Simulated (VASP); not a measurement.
# In (P6/mmm) in VASP: further runs

Runs on In. Level: r2SCAN. Tasks: relaxation of cell and atoms, single point.

All numbers are computed with VASP 6.6.1; they aren't measurements. Logs are shortened: lines on timing, memory, paths and dates and some standing lists are left out, and cuts for length are marked.

### 1 The cell of the first run

It takes space group P6/mmm (No. 191, hexagonal). The conventional cell has a = 5.286 Å, b = 5.286 Å, c = 3.241 Å, α = 90.00°, β = 90.00°, γ = 120.00°. In (site symmetry 6/mmm) has 14 In at 3.24 to 3.46 Å within 4.3 Å. In (site symmetry -6m2) has 11 In at 3.05 to 3.46 Å within 4.0 Å.

This isn't the form of In at room conditions, which is tetragonal.

### 2 Relaxation of cell and atoms, r2SCAN

The input, POSCAR:

```
In
1.0
    5.2864609513      0.0000000000      0.0000000000
   -2.6432304757      4.5782094800      0.0000000000
    0.0000000000      0.0000000000      3.2406005632
In
3
Direct
    0.0000000000      0.0000000000      0.0000000000
    0.3333333333      0.6666666667      0.5000000000
    0.6666666667      0.3333333333      0.5000000000
```

The input, INCAR.step1:

```
PREC     = Accurate       # precision mode
ENCUT    = 600            # plane-wave cutoff, eV
ISMEAR   = -1             # smearing method
SIGMA    = 0.1            # smearing width, eV
LREAL    = F              # projectors in reciprocal space
LASPH    = T              # aspherical terms in the spheres
NELM     = 60             # most SCF steps
GGA      = PE             # functional
ALGO     = Normal         # electronic algorithm
EDIFF    = 1E-4           # SCF threshold, eV
LWAVE    = T              # write WAVECAR
LCHARG   = F              # write CHGCAR
```

The input, INCAR.step2:

```
PREC     = Accurate       # precision mode
ENCUT    = 600            # plane-wave cutoff, eV
EDIFF    = 1E-6           # SCF threshold, eV
ISMEAR   = -1             # smearing method
SIGMA    = 0.1            # smearing width, eV
LREAL    = F              # projectors in reciprocal space
LASPH    = T              # aspherical terms in the spheres
NELM     = 60             # most SCF steps
ALGO     = Normal         # electronic algorithm
ISIF     = 3              # what is computed and relaxed
LWAVE    = F              # write WAVECAR
LCHARG   = F              # write CHGCAR
METAGGA  = R2SCAN         # meta-GGA
LMIXTAU  = T            
IBRION   = 2              # ionic algorithm
NSW      = 80             # ionic steps
EDIFFG   = -0.01          # ionic threshold
ISTART   = 1
```

The input, KPOINTS:

```
Automatic mesh
0
Gamma
  7 7 10
```

Potentials or basis: VASP PAW PBE potentials, release 64 (In_d).

Started as:

```
$ cat potpaw_PBE.64/In_d/POTCAR > POTCAR
$ cp INCAR.step1 INCAR
$ mpirun -np 1 vasp_std > vasp.out
$ cp INCAR.step2 INCAR
$ mpirun -np 1 vasp_std > vasp.out
```

OUTCAR:

```text
PREC = Accurate
   ENCUT = 600
   EDIFF = 1E-6
   ISMEAR = -1
   LREAL = F
   LASPH = T
   NELM = 60
   ISIF = 3
   METAGGA = R2SCAN
   IBRION = 2
   NSW = 80
   EDIFFG = -0.01
   ISTART = 1

 ion  position               nearest neighbor table
   1  0.000  0.000  0.000-   2 3.46   3 3.46   2 3.46   3 3.46   3 3.46   3 3.46   2 3.46   2 3.46
                             3 3.46   3 3.46   2 3.46   2 3.46
   2  0.333  0.667  0.500-   3 3.05   3 3.05   3 3.05   1 3.46   1 3.46   1 3.46   1 3.46   1 3.46
                             1 3.46
   3  0.667  0.333  0.500-   2 3.05   2 3.05   2 3.05   1 3.46   1 3.46   1 3.46   1 3.46   1 3.46
                             1 3.46

  LATTYP: Found a hexagonal cell.
 ALAT       =     5.2864609513
 C/A-ratio  =     0.6130000000

  Lattice vectors:

 A1 = (   5.2864609513,   0.0000000000,   0.0000000000)
 A2 = (  -2.6432304757,   4.5782094800,   0.0000000000)
 A3 = (   0.0000000000,   0.0000000000,   3.2406005632)

Analysis of symmetry for initial positions (statically):
=====================================================================
 Subroutine PRICEL returns:
 Original cell was already a primitive cell.

 Routine SETGRP: Setting up the symmetry group for a
 hexagonal supercell.

 Subroutine GETGRP returns: Found 24 space group operations
 (whereof 24 operations were pure point group operations)
 out of a pool of 24 trial point group operations.

The static configuration has the point symmetry D_6h.

Analysis of symmetry for dynamics (positions and initial velocities):
=====================================================================
 Subroutine PRICEL returns:
 Original cell was already a primitive cell.

 Routine SETGRP: Setting up the symmetry group for a
 hexagonal supercell.

 Subroutine GETGRP returns: Found 24 space group operations
 (whereof 24 operations were pure point group operations)
 out of a pool of 24 trial point group operations.

The dynamic configuration has the point symmetry D_6h.

 Subroutine INISYM returns: Found 24 space group operations
 (whereof 24 operations are pure point group operations),
 and found     1 'primitive' translations

----------------------------------------------------------------------------------------

                                     Primitive cell

  volume of cell :      78.4307

  direct lattice vectors                    reciprocal lattice vectors
     5.286460951  0.000000000  0.000000000     0.189162468  0.109213002  0.000000000
    -2.643230476  4.578209480  0.000000000     0.000000000  0.218426004  0.000000000
     0.000000000  0.000000000  3.240600563     0.000000000  0.000000000  0.308584776

  length of vectors
     5.286460951  5.286460951  3.240600563     0.218426004  0.218426004  0.308584776

  position of ions in fractional coordinates (direct lattice)
     0.000000000  0.000000000  0.000000000
     0.333333333  0.666666667  0.500000000
     0.666666667  0.333333333  0.500000000

  ion indices of the primitive-cell ions
   primitive index   ion index
                 1           1
                 2           2
                 3           3

----------------------------------------------------------------------------------------

 KPOINTS: Automatic mesh

Automatic generation of k-mesh.
 Grid dimensions read from file:
 generate k-points for:    7    7   10

 Generating k-lattice:

  Cartesian coordinates                     Fractional coordinates (reciprocal lattice)
     0.027023210  0.015601857  0.000000000     0.142857143  0.000000000  0.000000000
     0.000000000  0.031203715  0.000000000     0.000000000  0.142857143  0.000000000
     0.000000000  0.000000000  0.030858478     0.000000000  0.000000000  0.100000000

  Length of vectors
     0.031203715  0.031203715  0.030858478

  Shift w.r.t. Gamma in fractional coordinates (k-lattice)
     0.000000000  0.000000000  0.000000000

 Subroutine IBZKPT returns following result:
 ===========================================

 Found     48 irreducible k-points:

 Following reciprocal coordinates:
            Coordinates               Weight
  0.000000  0.000000  0.000000      1.000000
  0.142857 -0.000000  0.000000      6.000000
  0.285714 -0.000000  0.000000      6.000000
  0.428571  0.000000  0.000000      6.000000
  0.142857  0.142857  0.000000      6.000000
  0.285714  0.142857  0.000000     12.000000
[... 16 lines left out ...]
  0.428571  0.142857  0.200000     12.000000
  0.285714  0.285714  0.200000     12.000000
 [... further k-points ...]
   k-points           NKPTS =     48   k-points in BZ     NKDIM =     48   number of bands    NBANDS=     23
   number of dos      NEDOS =    301   number of ions     NIONS =      3
   total plane-waves  NPLWV =  49392
   dimension x,y,z NGX =    42 NGY =   42 NGZ =   28
   dimension x,y,z NGXF=    84 NGYF=   84 NGZF=   56
   ions per type =               3
   NGX,Y,Z   is equivalent  to a cutoff of  13.21, 13.21, 14.36 a.u.
   NGXF,Y,Z  is equivalent  to a cutoff of  26.42, 26.42, 28.73 a.u.
 SYSTEM =  unknown system
   PREC   = accura    normal or accurate (medium, high low for compatibility)
   ISTART =      1    job   : 0-new  1-cont  2-samecut
   ICHARG =      0    charge: 1-file 2-atom 10-const
   ISPIN  =      1    spin polarized calculation?
   LNONCOLLINEAR =      F non collinear calculations
   LSORBIT =      F    spin-orbit coupling
   LASPH  =      T    aspherical Exc in radial PAW
   ENCUT  =  600.0 eV  44.10 Ry    6.64 a.u.  10.56 10.56  6.47*2*pi/ulx,y,z
   NELM   =     60;   NELMIN=  2; NELMDL=  0     # of ELM steps
   EDIFF  = 0.1E-05   stopping-criterion for ELM
   LREAL  =      F    real-space projection
   EDIFFG = -.1E-01   stopping-criterion for IOM
   NSW    =     80    number of steps for IOM
   IBRION =      2    ionic relax: 0-MD 1-quasi-New 2-CG
   NFREE  =      1    steps in history (QN), initial steepest desc. (CG)
   ISIF   =      3    stress and relaxation
   ISYM   =      2    0-nonsym 1-usesym 2-fastsym
   POTIM  = 0.5000    time-step for ionic-motion
   TEBEG  =    0.0;   TEEND  =   0.0 temperature during run
   PSTRESS=    0.0 pullay stress
   NELECT =      39.0000    total number of electrons
   NUPDOWN=      -1.0000    fix difference up-down
   EMIN   =  10.00;   EMAX   =-10.00  energy-range for DOS
   EFERMI =   0.00;   METHOD = LEGACY
   ISMEAR =    -1;   SIGMA  =   0.10  broadening in eV -4-tet -1-fermi 0-gaus
   EFERMI_NEDOS =   21; number of points for ismear=-14 and -15
   IALGO  =     38    algorithm
   IMIX   =      4    mixing-type and parameters
     AMIX     =   0.40;   BMIX     =  1.00
     AMIX_MAG =   1.60;   BMIX_MAG =  1.00
  volume/ion in A,a.u.               =      26.14       176.43
  Fermi-wavevector in a.u.,A,eV,Ry     =   1.296983  2.450943 22.887245  1.682165
  Thomas-Fermi vector in A             =   2.428405
   LORBIT       =      0    0 simple, 1 ext, 2 COOP (PROOUT), +10 PAW based schemes
   METAGGA = R2SCAN    functional components
   LHFCALC =     F    Hartree Fock is set to
   AEXX    =    0.0000 exact exchange contribution
   IVDW    =     0    specifies the selected vdW correction
   LEPSILON=     F    determine dielectric tensor
   LRPA    =     F    only Hartree local field effects (RPA)
 conjugate gradient relaxation of ions
 non-spin polarized calculation
  energy-cutoff  :      600.00
  volume of cell :       78.43
 maximum number of plane-waves:      2653
 NGX is ok and might be reduce to    42

--------------------------------------- Ionic step        1  -------------------------------------------

 number of electron      38.9999987 magnetization

 Free energy of the ion-electron system (eV)
  ---------------------------------------------------
  ext. energy  EPLUGINS =         0.00000000
  ---------------------------------------------------
  free energy    TOTEN  =       -67.69158400 eV

  energy without entropy =      -67.65840680  energy(sigma->0) =      -67.67499540

------------------------ aborting loop because EDIFF is reached ----------------------------------------

  FORCE on cell =-STRESS in cart. coord.  units (eV):
  Direction    XX          YY          ZZ          XY          YZ          ZX
  --------------------------------------------------------------------------------------
  -------------------------------------------------------------------------------------
  Total        0.4554853      0.4554853      0.6732859     -0.0000000     -0.0000000      0.0000000
  in kB        9.3046225      9.3046225     13.7538383     -0.0000000     -0.0000000      0.0000000
  external PRESSURE =      10.7876944 kB  Pullay stress =       0.0000000 kB
[... 244 lines left out ...]
  energy  without entropy=      -67.6668497867  energy(sigma->0) =      -67.68270413

--------------------------------------- Ionic step        8  -------------------------------------------

 number of electron      38.9999988 magnetization

 Free energy of the ion-electron system (eV)
  ---------------------------------------------------
  ext. energy  EPLUGINS =         0.00000000
  ---------------------------------------------------
  free energy    TOTEN  =       -67.69856432 eV

  energy without entropy =      -67.66689914  energy(sigma->0) =      -67.68273173

 E-fermi :   7.2558     XC(G=0): -10.9388

 val. band max:        7.1936631806   @ k =   0.2857   0.2857   0.3000
 cond. band min:       7.2615244710   @ k =   0.2857   0.1429   0.3000
 fundamental gap:      0.0678612904
 Fermi energy:         7.2557631509

 k-point     1 :       0.0000    0.0000    0.0000
  band No.  band energies     occupation
      1      -8.2441      2.00000
      2      -8.0191      2.00000
      3      -7.9963      2.00000
      4      -7.9963      2.00000
      5      -7.9771      2.00000
      6      -7.8757      2.00000
[... 613 lines left out ...]
     22      10.2518      0.00000
     23      10.8813      0.00000

 [... further k-points ...]

------------------------ aborting loop because EDIFF is reached ----------------------------------------

  FORCE on cell =-STRESS in cart. coord.  units (eV):
  Direction    XX          YY          ZZ          XY          YZ          ZX
  --------------------------------------------------------------------------------------
  -------------------------------------------------------------------------------------
  Total        0.0043640      0.0043640      0.0287937     -0.0000000     -0.0000000     -0.0000000
  in kB        0.0870178      0.0870178      0.5741482     -0.0000000     -0.0000000     -0.0000000
  external PRESSURE =       0.2493946 kB  Pullay stress =       0.0000000 kB
[... 18 lines left out ...]
  FREE ENERGIE OF THE ION-ELECTRON SYSTEM (eV)
  ---------------------------------------------------
  free  energy   TOTEN  =       -67.6985643238 eV

  energy  without entropy=      -67.6668991368  energy(sigma->0) =      -67.68273173

 reached required accuracy - stopping structural energy minimisation
```

Run time: 52 min. Hardware: 1 thread of Intel Xeon 8259CL, shared host; peak memory 0.29 GiB.

What came out:

- Free energy: -67.6986 eV
- Relaxed volume: 26.78 Å³/atom
- Relaxed cell: a = 5.312 Å, b = 5.312 Å, c = 3.288 Å, α = 90.00°, β = 90.00°, γ = 120.00°
- Space group after relaxing (to 0.1 Å): P6/mmm (No. 191)
- Energy gained by relaxing: 2.3 meV/atom
- Ionic steps: 8
- Pressure after relaxing: 0.0 GPa
- Band gap on the k mesh: zero (an odd number of electrons rules out a gap without spin polarisation)

The path:
| step | energy change (eV) | largest force (eV/Å) | pressure (GPa) | volume (Å³) |
| --- | --- | --- | --- | --- |
| 1 | 0.0000 | 0.0000 | 1.08 | 78.43 |
| 2 | -0.0065 | 0.0000 | -0.05 | 80.45 |
| 3 | -0.0065 | 0.0000 | -0.05 | 80.41 |
| 4 | -0.0065 | 0.0000 | -0.01 | 80.37 |
| 5 | -0.0068 | 0.0000 | 0.04 | 80.36 |
| 6 | -0.0069 | 0.0000 | 0.02 | 80.36 |
| 7 | -0.0070 | 0.0000 | 0.04 | 80.35 |
| 8 | -0.0070 | 0.0000 | 0.02 | 80.35 |

Final structure:
```cif
data_structure
_symmetry_space_group_name_H-M 'P 1'
_symmetry_Int_Tables_number 1
_cell_length_a 5.3123
_cell_length_b 5.3123
_cell_length_c 3.2877
_cell_angle_alpha 90.000
_cell_angle_beta 90.000
_cell_angle_gamma 120.000
_cell_volume 80.35
loop_
_atom_site_label
_atom_site_type_symbol
_atom_site_fract_x
_atom_site_fract_y
_atom_site_fract_z
_atom_site_occupancy
In1 In 0.00000 0.00000 0.00000 1
In2 In 0.33333 0.66667 0.50000 1
In3 In 0.66667 0.33333 0.50000 1
```

Caveat: the PAW data sets were made with another functional, which shifts forces and pressure a little; spin-orbit coupling is left out, which moves the levels of the heavy elements.

(Continued in part 2 of 3.)

The gap in the log of VASP goes by the Fermi energy; the results here count the filled bands.